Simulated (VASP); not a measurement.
Wanted: the native input for a VASP 6.6.1 run.

```
Task                   : relaxation of the atoms
Functional             : r2SCAN
Potentials or basis    : VASP PAW PBE potentials, release 64 (Cu, O)
Cutoff                 : 580 eV
k mesh                 : 8 × 8 × 8
Occupations            : fermi-dirac, width 0.02 eV
Spin                   : no spin polarisation
Dipole correction      : no
Further INCAR settings : ALGO = Normal; EDIFF = 1e-07; IBRION = 2; EDIFFG = -0.01; NSW = 50
```

Crystal: Cu2O.

```
Cu O
1.0
     4.32774    0.00000    0.00000
     0.00000    4.32774    0.00000
     0.00000    0.00000    4.32774
Cu O
4 2
Direct
  0.25000 0.25000 0.25000
  0.25000 0.75000 0.75000
  0.75000 0.75000 0.25000
  0.75000 0.25000 0.75000
  0.00000 0.00000 0.00000
  0.50000 0.50000 0.50000
```

The input as run:

POSCAR

```
Cu2O
1.0
    4.3277357300      0.0000000000      0.0000000000
    0.0000000000      4.3277357300      0.0000000000
    0.0000000000      0.0000000000      4.3277357300
Cu O
4 2
Direct
    0.2500000000      0.2500000000      0.2500000000
    0.2500000000      0.7500000000      0.7500000000
    0.7500000000      0.7500000000      0.2500000000
    0.7500000000      0.2500000000      0.7500000000
    0.0000000000      0.0000000000      0.0000000000
    0.5000000000      0.5000000000      0.5000000000
```

INCAR.step1

```
PREC = Accurate
ENCUT = 580
ISMEAR = -1
SIGMA = 0.02
LREAL = False
LASPH = True
NELM = 120
GGA = PE
ALGO = Normal
EDIFF = 1E-5
LWAVE = True
LCHARG = False
GGA_COMPAT = False
IBRION = 2
EDIFFG = -0.01
NELMIN = 4
NSW = 100
KPAR = 4
```

INCAR.step2

```
PREC = Accurate
ENCUT = 580
EDIFF = 1E-7
ISMEAR = -1
SIGMA = 0.02
LREAL = False
LASPH = True
NELM = 120
ALGO = Normal
ISIF = 2
LWAVE = False
LCHARG = False
METAGGA = R2SCAN
LMIXTAU = True
IBRION = 2
NSW = 50
EDIFFG = -0.01
ISTART = 1
GGA_COMPAT = False
NELMIN = 4
KPAR = 4
```

KPOINTS

```
regular mesh
0
Gamma
  8 8 8
```

Potentials or basis: VASP PAW PBE potentials, release 64 (Cu, O).

Run with:

```bash
$ cat potpaw_PBE.64/Cu/POTCAR potpaw_PBE.64/O/POTCAR > POTCAR
$ cp INCAR.step1 INCAR
$ mpirun -np 4 vasp_std > vasp.out
$ cp INCAR.step2 INCAR
$ mpirun -np 4 vasp_std > vasp.out
```

It gave:

```
Pressure after relaxing : -5.6 GPa
Band gap on the k mesh  : 0.66 eV
```

Caveat: the relaxation stopped at its first step, so nothing moved; semilocal functionals underestimate gaps, and a narrow one can read as zero; the PAW data sets were made with another functional, which shifts forces and pressure a little.

Run time: 2.7 min on 4 MPI ranks on Oxide Virtual Turin-like Processor, on a shared host, peak memory 0.24 GiB a rank.
